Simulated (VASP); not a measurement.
# In3Se (P4/mmm) in VASP: further runs, part 2 of 2

VASP 6.6.1.

### Step 5. Single point, PBEsol+D3(BJ) (25.59 Å³/atom)

INCAR

```
ALGO     = Fast           # electronic algorithm
EDIFF    = 1E-7           # SCF threshold, eV
ENCUT    = 520            # plane-wave cutoff, eV
GGA      = PS             # functional
ISIF     = 2              # what is computed and relaxed
ISMEAR   = 0              # smearing method
IVDW     = 12             # dispersion correction
LASPH    = True           # aspherical terms in the spheres
LCHARG   = False          # write CHGCAR
LREAL    = False          # projectors in reciprocal space
LWAVE    = False          # write WAVECAR
NBANDS   = 30             # bands
NELM     = 100            # most SCF steps
PREC     = Accurate       # precision mode
SIGMA    = 0.15           # smearing width, eV
```

KPOINTS

```
k-points
0
Gamma
  10 10 10
```

POSCAR

```
In3Se
1.0
    4.6155499004      0.0000000000      0.0000000000
    0.0000000000      4.6155499004      0.0000000000
    0.0000000000      0.0000000000      4.8043258913
In Se
3 1
Direct
    0.0000000000      0.5000000000      0.5000000000
    0.5000000000      0.0000000000      0.5000000000
    0.5000000000      0.5000000000      0.0000000000
    0.0000000000      0.0000000000      0.0000000000
```

Potentials or basis: VASP PAW PBE potentials, release 64 (In_d, Se).

Started as:

```bash
cat potpaw_PBE.64/In_d/POTCAR potpaw_PBE.64/Se/POTCAR > POTCAR
mpirun -np 1 vasp_std > vasp.out
```

OUTCAR:

```text
EDIFF = 1E-7
   ENCUT = 520
   GGA = PS
   ISIF = 2
   ISMEAR = 0
   IVDW = 12
   LASPH = True
   LREAL = False
   NELM = 100
   PREC = Accurate
 IVDW          = 12

 ion  position               nearest neighbor table
   1  0.000  0.500  0.500-   2 3.26   2 3.26   2 3.26   2 3.26   4 3.33   3 3.33   4 3.33   4 3.33
                             4 3.33   3 3.33   3 3.33   3 3.33
   2  0.500  0.000  0.500-   1 3.26   1 3.26   1 3.26   1 3.26   4 3.33   3 3.33   3 3.33   3 3.33
                             4 3.33   4 3.33   4 3.33   3 3.33
   3  0.500  0.500  0.000-   4 3.26   4 3.26   4 3.26   4 3.26   2 3.33   2 3.33   2 3.33   2 3.33
                             1 3.33   1 3.33   1 3.33   1 3.33
   4  0.000  0.000  0.000-   3 3.26   3 3.26   3 3.26   3 3.26   2 3.33   1 3.33   2 3.33   1 3.33
                             2 3.33   1 3.33   2 3.33   1 3.33

  LATTYP: Found a simple tetragonal cell.
 ALAT       =     4.6155499004
 C/A-ratio  =     1.0409000000

  Lattice vectors:

 A1 = (   4.6155499004,   0.0000000000,   0.0000000000)
 A2 = (   0.0000000000,   4.6155499004,   0.0000000000)
 A3 = (   0.0000000000,   0.0000000000,   4.8043258913)

Analysis of symmetry for initial positions (statically):
=====================================================================
 Subroutine PRICEL returns:
 Original cell was already a primitive cell.

 Routine SETGRP: Setting up the symmetry group for a
 simple tetragonal supercell.

 Subroutine GETGRP returns: Found 16 space group operations
 (whereof 16 operations were pure point group operations)
 out of a pool of 16 trial point group operations.

The static configuration has the point symmetry D_4h.

Analysis of symmetry for dynamics (positions and initial velocities):
=====================================================================
 Subroutine PRICEL returns:
 Original cell was already a primitive cell.

 Routine SETGRP: Setting up the symmetry group for a
[... 130 lines left out ...]
     AMIX_MAG =   1.60;   BMIX_MAG =  1.00
  volume/ion in A,a.u.               =      25.59       172.67
  Fermi-wavevector in a.u.,A,eV,Ry     =   1.244856  2.352437 21.084502  1.549667
  Thomas-Fermi vector in A             =   2.379104
   LORBIT       =      0    0 simple, 1 ext, 2 COOP (PROOUT), +10 PAW based schemes
   GGA     = PS    functional components
   LHFCALC =     F    Hartree Fock is set to
   AEXX    =    0.0000 exact exchange contribution
   IVDW    =    12    specifies the selected vdW correction
   LEPSILON=     F    determine dielectric tensor
   LRPA    =     F    only Hartree local field effects (RPA)
 non-spin polarized calculation
 RMM-DIIS sequential band-by-band and
 Gauss-broadening in eV      SIGMA  =   0.15
  energy-cutoff  :      520.00
  volume of cell :      102.35
 maximum number of plane-waves:      2777
 NGX is ok and might be reduce to    36

 number of electron      44.9999992 magnetization

 Free energy of the ion-electron system (eV)
  ---------------------------------------------------
  ext. energy  EPLUGINS =         0.00000000
  ---------------------------------------------------
  free energy    TOTEN  =       -13.25108088 eV

  energy without entropy =      -13.23413946  energy(sigma->0) =      -13.24261017

 E-fermi :   6.5990     XC(G=0): -10.2720

 val. band max:        6.5566774822   @ k =   0.2000   0.1000   0.1000
 cond. band min:       6.6095897408   @ k =   0.0000   0.0000   0.4000
 fundamental gap:      0.0529122585
 Fermi energy:         6.5989894231

 k-point     1 :       0.0000    0.0000    0.0000
  band No.  band energies     occupation
      1      -8.1579      2.00000
      2      -8.1579      2.00000
      3      -8.1128      2.00000
      4      -8.1128      2.00000
      5      -8.0042      2.00000
      6      -7.9597      2.00000
[... 781 lines left out ...]
     29      13.1763      0.00000
     30      13.6468      0.00000

 [... further k-points ...]

------------------------ aborting loop because EDIFF is reached ----------------------------------------

 Edisp (eV)   -1.39318

 E8    (eV) :    -0.9805

  FORCE on cell =-STRESS in cart. coord.  units (eV):
  Direction    XX          YY          ZZ          XY          YZ          ZX
  --------------------------------------------------------------------------------------
  -------------------------------------------------------------------------------------
  Total      -1.57972    -1.57972    -1.70880     0.00000     0.00000     0.00000
  in kB     -24.72929   -24.72929   -26.74986     0.00000     0.00000     0.00000
  external pressure =      -25.40 kB  Pullay stress =        0.00 kB

 VOLUME and BASIS-vectors are now :
 -----------------------------------------------------------------------------
  energy-cutoff  :      520.00
  volume of cell :      102.35
      direct lattice vectors                 reciprocal lattice vectors
     4.615549900  0.000000000  0.000000000     0.216658908  0.000000000  0.000000000
     0.000000000  4.615549900  0.000000000     0.000000000  0.216658908  0.000000000
     0.000000000  0.000000000  4.804325891     0.000000000  0.000000000  0.208145747

 POSITION                                       TOTAL-FORCE (eV/Angst)
 -----------------------------------------------------------------------------------
      0.00000      2.30777      2.40216         0.000000      0.000000      0.000000
      2.30777      0.00000      2.40216         0.000000      0.000000      0.000000
      2.30777      2.30777      0.00000         0.000000      0.000000      0.000000
      0.00000      0.00000      0.00000         0.000000      0.000000      0.000000
 -----------------------------------------------------------------------------------
    total drift:                                0.000000      0.000000      0.000000

  FREE ENERGIE OF THE ION-ELECTRON SYSTEM (eV)
  ---------------------------------------------------
  free  energy   TOTEN  =       -14.6442645800 eV

  energy  without entropy=      -14.6273231603  energy(sigma->0) =      -14.63579387
```

Run time: 9.4 min. Hardware: 1 thread of Oxide Virtual Turin-like, shared host; peak memory 0.41 GiB.

What came out:

| Item | Value |
| --- | --- |
| Free energy | -14.6443 eV |
| Pressure | -2.5 GPa |
| Band gap on the k mesh | zero (an odd number of electrons rules out a gap without spin polarisation) |
| Dispersion energy per atom | -0.348 eV |

Caveat: the PAW data sets were made with another functional, which shifts forces and pressure a little; spin-orbit coupling is left out, which moves the levels of the heavy elements.

### Step 6. Summary

| cell | gap on the mesh (eV) | pressure (GPa) |
| --- | --- | --- |
| a = 4.709, b = 4.709, c = 4.616 Å, 4 atoms | none | -2.5 |
| a = 4.647, b = 4.647, c = 4.740 Å, 4 atoms | none | -2.5 |
| a = 4.741, b = 4.741, c = 4.554 Å, 4 atoms | none | -2.6 |
| a = 4.616, b = 4.616, c = 4.804 Å, 4 atoms | none | -2.5 |

Alike in all rows: task single point; level PBEsol+D3(BJ); potentials or basis VASP PAW PBE potentials, release 64 (In_d, Se); no spin polarisation; k mesh 10 × 10 × 10; cutoff (eV) 520; smearing gaussian 0.15 eV.

Caveats: the PAW data sets were made with another functional, which shifts forces and pressure a little; spin-orbit coupling is left out, which moves the levels of the heavy elements.

Absolute energies hang on the potentials; compare differences alone.

The gap in the log of VASP goes by the Fermi energy; the results here count the filled bands.